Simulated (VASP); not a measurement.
# CsPbBr3 (Pm-3m) in VASP: single point with PBEsol

Aim: the single point of CsPbBr3 with PBEsol.

Everything below comes from runs of VASP 6.6.1. Logs are shortened: lines on timing, memory, paths and dates and some standing lists are left out, and cuts for length are marked.

## 1. The cell of the first run

Symmetry: Pm-3m, No. 221, cubic system. The conventional cell has a = 5.859 Å, b = 5.859 Å, c = 5.859 Å, α = 90.00°, β = 90.00°, γ = 90.00°. Cs (site symmetry m-3m) has 12 Br at 4.14 Å and 8 Pb at 5.07 Å within 5.4 Å. Within 3.9 Å of Pb (site symmetry m-3m) lie 6 Br at 2.93 Å. Within 3.9 Å of Br (site symmetry 4/mmm) lie 2 Pb at 2.93 Å.

## 2. Single point, PBEsol

INCAR reads:

```
  PREC = Accurate
  ENCUT = 520
  EDIFF = 1E-6
  ISMEAR = 0
  SIGMA = 0.01
  LREAL = F
  LASPH = T
  NELM = 80
  ALGO = Normal
  ISIF = 2
  LWAVE = F
  LCHARG = F
  GGA = PS
  NBANDS = 30
```

KPOINTS reads:

```
regular mesh
0
Gamma
  6 6 6
```

POSCAR reads:

```
CsPbBr3
1.0
    5.8586739832      0.0000000000      0.0000000000
    0.0000000000      5.8586739832      0.0000000000
    0.0000000000      0.0000000000      5.8586739832
Cs Pb Br
1 1 3
Direct
    0.5000000000      0.5000000000      0.5000000000
    0.0000000000      0.0000000000      0.0000000000
    0.5000000000      0.0000000000      0.0000000000
    0.0000000000      0.5000000000      0.0000000000
    0.0000000000      0.0000000000      0.5000000000
```

Potentials or basis: VASP PAW PBE potentials, release 64 (Cs_sv, Pb_d, Br).

The run is started by

```bash
$ cat potpaw_PBE.64/Cs_sv/POTCAR potpaw_PBE.64/Pb_d/POTCAR potpaw_PBE.64/Br/POTCAR > POTCAR
$ mpirun -np 1 vasp_std > vasp.out
```

OUTCAR:

```text
PREC = Accurate
   ENCUT = 520
   EDIFF = 1E-6
   ISMEAR = 0
   LREAL = F
   LASPH = T
   NELM = 80
   ISIF = 2
   GGA = PS

 ion  position               nearest neighbor table
   1  0.500  0.500  0.500-
   2  0.000  0.000  0.000-   3 2.93   4 2.93   5 2.93   5 2.93   4 2.93   3 2.93
   3  0.500  0.000  0.000-   2 2.93   2 2.93
   4  0.000  0.500  0.000-   2 2.93   2 2.93
   5  0.000  0.000  0.500-   2 2.93   2 2.93

  LATTYP: Found a simple cubic cell.
 ALAT       =     5.8586739832

  Lattice vectors:

 A1 = (   5.8586739832,   0.0000000000,   0.0000000000)
 A2 = (   0.0000000000,   5.8586739832,   0.0000000000)
 A3 = (   0.0000000000,   0.0000000000,   5.8586739832)

Analysis of symmetry for initial positions (statically):
=====================================================================
 Subroutine PRICEL returns:
 Original cell was already a primitive cell.

 Routine SETGRP: Setting up the symmetry group for a
 simple cubic supercell.

 Subroutine GETGRP returns: Found 48 space group operations
 (whereof 48 operations were pure point group operations)
 out of a pool of 48 trial point group operations.

The static configuration has the point symmetry O_h .

Analysis of symmetry for dynamics (positions and initial velocities):
=====================================================================
 Subroutine PRICEL returns:
 Original cell was already a primitive cell.

 Routine SETGRP: Setting up the symmetry group for a
 simple cubic supercell.

 Subroutine GETGRP returns: Found 48 space group operations
 (whereof 48 operations were pure point group operations)
 out of a pool of 48 trial point group operations.

The dynamic configuration has the point symmetry O_h .

 Subroutine INISYM returns: Found 48 space group operations
 (whereof 48 operations are pure point group operations),
 and found     1 'primitive' translations

----------------------------------------------------------------------------------------

                                     Primitive cell

  volume of cell :     201.0935

  direct lattice vectors                    reciprocal lattice vectors
     5.858673983  0.000000000  0.000000000     0.170687088  0.000000000  0.000000000
     0.000000000  5.858673983  0.000000000     0.000000000  0.170687088  0.000000000
     0.000000000  0.000000000  5.858673983     0.000000000  0.000000000  0.170687088

  length of vectors
     5.858673983  5.858673983  5.858673983     0.170687088  0.170687088  0.170687088

  position of ions in fractional coordinates (direct lattice)
     0.500000000  0.500000000  0.500000000
     0.000000000  0.000000000  0.000000000
     0.500000000  0.000000000  0.000000000
     0.000000000  0.500000000  0.000000000
     0.000000000  0.000000000  0.500000000

  ion indices of the primitive-cell ions
   primitive index   ion index
                 1           1
                 2           2
                 3           3
                 4           4
                 5           5

----------------------------------------------------------------------------------------

 KPOINTS: regular mesh

Automatic generation of k-mesh.
 Grid dimensions read from file:
 generate k-points for:    6    6    6

 Generating k-lattice:

  Cartesian coordinates                     Fractional coordinates (reciprocal lattice)
     0.028447848  0.000000000  0.000000000     0.166666667  0.000000000  0.000000000
     0.000000000  0.028447848  0.000000000     0.000000000  0.166666667  0.000000000
     0.000000000  0.000000000  0.028447848     0.000000000  0.000000000  0.166666667

  Length of vectors
     0.028447848  0.028447848  0.028447848

  Shift w.r.t. Gamma in fractional coordinates (k-lattice)
     0.000000000  0.000000000  0.000000000

 Subroutine IBZKPT returns following result:
 ===========================================

 Found     20 irreducible k-points:

 Following reciprocal coordinates:
            Coordinates               Weight
  0.000000  0.000000  0.000000      1.000000
  0.166667  0.000000  0.000000      6.000000
  0.333333  0.000000  0.000000      6.000000
  0.500000  0.000000  0.000000      3.000000
  0.166667  0.166667  0.000000     12.000000
  0.333333  0.166667  0.000000     24.000000
[... 12 lines left out ...]
  0.500000  0.500000  0.333333      6.000000
  0.500000  0.500000  0.500000      1.000000
   k-points           NKPTS =     20   k-points in BZ     NKDIM =     20   number of bands    NBANDS=     30
   number of dos      NEDOS =    301   number of ions     NIONS =      5
   total plane-waves  NPLWV = 110592
   dimension x,y,z NGX =    48 NGY =   48 NGZ =   48
   dimension x,y,z NGXF=    96 NGYF=   96 NGZF=   96
   ions per type =               1   1   3
   NGX,Y,Z   is equivalent  to a cutoff of  13.62, 13.62, 13.62 a.u.
   NGXF,Y,Z  is equivalent  to a cutoff of  27.24, 27.24, 27.24 a.u.
 SYSTEM =  unknown system
   PREC   = accura    normal or accurate (medium, high low for compatibility)
   ISTART =      0    job   : 0-new  1-cont  2-samecut
   ICHARG =      2    charge: 1-file 2-atom 10-const
   ISPIN  =      1    spin polarized calculation?
   LNONCOLLINEAR =      F non collinear calculations
   LSORBIT =      F    spin-orbit coupling
   LASPH  =      T    aspherical Exc in radial PAW
   ENCUT  =  520.0 eV  38.22 Ry    6.18 a.u.  10.89 10.89 10.89*2*pi/ulx,y,z
   NELM   =     80;   NELMIN=  2; NELMDL= -5     # of ELM steps
   EDIFF  = 0.1E-05   stopping-criterion for ELM
   LREAL  =      F    real-space projection
   EDIFFG = 0.1E-04   stopping-criterion for IOM
   NSW    =      0    number of steps for IOM
   IBRION =     -1    ionic relax: 0-MD 1-quasi-New 2-CG
   NFREE  =      0    steps in history (QN), initial steepest desc. (CG)
   ISIF   =      2    stress and relaxation
   ISYM   =      2    0-nonsym 1-usesym 2-fastsym
   POTIM  = 0.5000    time-step for ionic-motion
   TEBEG  =    0.0;   TEEND  =   0.0 temperature during run
   PSTRESS=    0.0 pullay stress
   NELECT =      44.0000    total number of electrons
   NUPDOWN=      -1.0000    fix difference up-down
   EMIN   =  10.00;   EMAX   =-10.00  energy-range for DOS
   EFERMI =   0.00;   METHOD = LEGACY
   ISMEAR =     0;   SIGMA  =   0.01  broadening in eV -4-tet -1-fermi 0-gaus
   EFERMI_NEDOS =   21; number of points for ismear=-14 and -15
   IALGO  =     38    algorithm
   IMIX   =      4    mixing-type and parameters
     AMIX     =   0.40;   BMIX     =  1.00
     AMIX_MAG =   1.60;   BMIX_MAG =  1.00
  volume/ion in A,a.u.               =      40.22       271.41
  Fermi-wavevector in a.u.,A,eV,Ry     =   0.986491  1.864197 13.240703  0.973164
  Thomas-Fermi vector in A             =   2.117875
   LORBIT       =      0    0 simple, 1 ext, 2 COOP (PROOUT), +10 PAW based schemes
   GGA     = PS    functional components
   LHFCALC =     F    Hartree Fock is set to
   AEXX    =    0.0000 exact exchange contribution
   IVDW    =     0    specifies the selected vdW correction
   LEPSILON=     F    determine dielectric tensor
   LRPA    =     F    only Hartree local field effects (RPA)
 non-spin polarized calculation
 Gauss-broadening in eV      SIGMA  =   0.01
  energy-cutoff  :      520.00
  volume of cell :      201.09
 maximum number of plane-waves:      5449
 NGX is ok and might be reduce to    48
   NGX = 21   NGY = 21   NGZ = 21

 number of electron      44.0000003 magnetization

 Free energy of the ion-electron system (eV)
  ---------------------------------------------------
  ext. energy  EPLUGINS =         0.00000000
  ---------------------------------------------------
  free energy    TOTEN  =       -16.80670701 eV

  energy without entropy =      -16.80670701  energy(sigma->0) =      -16.80670701

 E-fermi :   1.3664     XC(G=0):  -7.8432

 val. band max:        1.2747079925   @ k =   0.5000   0.5000   0.5000
 cond. band min:       2.6777493154   @ k =   0.5000   0.5000   0.5000
 fundamental gap:      1.4030413229
 Fermi energy:         1.3663664634

 k-point     1 :       0.0000    0.0000    0.0000
  band No.  band energies     occupation
      1     -20.2060      2.00000
      2     -15.5755      2.00000
      3     -15.5755      2.00000
      4     -15.3974      2.00000
      5     -15.3974      2.00000
      6     -15.3974      2.00000
[... 22 lines left out ...]
     29       7.2387      0.00000
     30       7.2387      0.00000

 k-point     2 :       0.1667    0.0000    0.0000
  band No.  band energies     occupation
      1     -20.2057      2.00000
      2     -15.5754      2.00000
      3     -15.5584      2.00000
      4     -15.3976      2.00000
      5     -15.3976      2.00000
      6     -15.3974      2.00000
[... 22 lines left out ...]
     29       6.3519      0.00000
     30       7.1805      0.00000

 k-point     3 :       0.3333    0.0000    0.0000
  band No.  band energies     occupation
      1     -20.2051      2.00000
      2     -15.5754      2.00000
      3     -15.5236      2.00000
      4     -15.3982      2.00000
      5     -15.3982      2.00000
      6     -15.3974      2.00000
[... 22 lines left out ...]
     29       6.4445      0.00000
     30       7.3156      0.00000

 k-point     4 :       0.5000    0.0000    0.0000
  band No.  band energies     occupation
      1     -20.2048      2.00000
      2     -15.5753      2.00000
      3     -15.5058      2.00000
      4     -15.3985      2.00000
      5     -15.3985      2.00000
      6     -15.3974      2.00000
[... 484 lines left out ...]
     29       6.6587      0.00000
     30       7.2076      0.00000

 k-point    19 :       0.5000    0.5000    0.3333
  band No.  band energies     occupation
      1     -20.2032      2.00000
      2     -15.4834      2.00000
      3     -15.4628      2.00000
      4     -15.3996      2.00000
      5     -15.3993      2.00000
      6     -15.3993      2.00000
[... 22 lines left out ...]
     29       6.4875      0.00000
     30       7.3732      0.00000

 k-point    20 :       0.5000    0.5000    0.5000
  band No.  band energies     occupation
      1     -20.2030      2.00000
      2     -15.4627      2.00000
      3     -15.4627      2.00000
      4     -15.3996      2.00000
      5     -15.3996      2.00000
      6     -15.3996      2.00000
[... 22 lines left out ...]
     29       6.3654      0.00000
     30       7.6272      0.00000

------------------------ aborting loop because EDIFF is reached ----------------------------------------

  FORCE on cell =-STRESS in cart. coord.  units (eV):
  Direction    XX          YY          ZZ          XY          YZ          ZX
  --------------------------------------------------------------------------------------
  -------------------------------------------------------------------------------------
  Total        0.1845815      0.1845815      0.1845815     -0.0000000     -0.0000000     -0.0000000
  in kB        1.4706209      1.4706209      1.4706209     -0.0000000     -0.0000000     -0.0000000
  external PRESSURE =       1.4706209 kB  Pullay stress =       0.0000000 kB

 VOLUME and BASIS-vectors are now :
 -----------------------------------------------------------------------------
  energy-cutoff  :      520.00
  volume of cell :      201.09
      direct lattice vectors                 reciprocal lattice vectors
     5.858673983  0.000000000  0.000000000     0.170687088  0.000000000  0.000000000
     0.000000000  5.858673983  0.000000000     0.000000000  0.170687088  0.000000000
     0.000000000  0.000000000  5.858673983     0.000000000  0.000000000  0.170687088

 POSITION                                       TOTAL-FORCE (eV/Angst)
 -----------------------------------------------------------------------------------
      2.92934      2.92934      2.92934         0.000000      0.000000      0.000000
      0.00000      0.00000      0.00000         0.000000      0.000000      0.000000
      2.92934      0.00000      0.00000         0.000000      0.000000      0.000000
      0.00000      2.92934      0.00000         0.000000      0.000000      0.000000
      0.00000      0.00000      2.92934         0.000000      0.000000      0.000000
 -----------------------------------------------------------------------------------
    total drift:                                0.000000     -0.000000      0.000000

  FREE ENERGIE OF THE ION-ELECTRON SYSTEM (eV)
  ---------------------------------------------------
  free  energy   TOTEN  =       -16.8067070110 eV

  energy  without entropy=      -16.8067070110  energy(sigma->0) =      -16.80670701
```

Run time: 83 s. Hardware: 1 thread of Intel Xeon Platinum 8375C at 2.90GHz (Ice Lake), shared host; peak memory 0.39 GiB.

What came out:

| Quantity | Value |
| --- | --- |
| Free energy | -16.8067 eV |
| Pressure | 0.1 GPa |
| Band gap on the k mesh | 1.40 eV |

Levels at points of the mesh, in eV from the valence-band top:
```
           k point  band 19  band 20  band 21  band 22  band 23  band 24  band 25  band 26
(0.00, 0.00, 0.00)    -2.22    -2.09    -2.09    -2.09     2.84     3.97     3.97     4.72
(0.50, 0.00, 0.00)    -2.35    -2.21    -2.21    -1.47     2.48     4.33     4.91     5.03
(0.50, 0.50, 0.00)    -2.45    -2.32    -1.73    -0.72     1.98     1.98     4.79     5.07
(0.50, 0.50, 0.50)    -1.71    -1.71    -1.71     0.00     1.40     1.40     1.40     4.36
```

Caveat: the PAW data sets were made with another functional, which shifts forces and pressure a little; spin-orbit coupling is left out, which moves the levels of the heavy elements. A k mesh can miss the band edges.
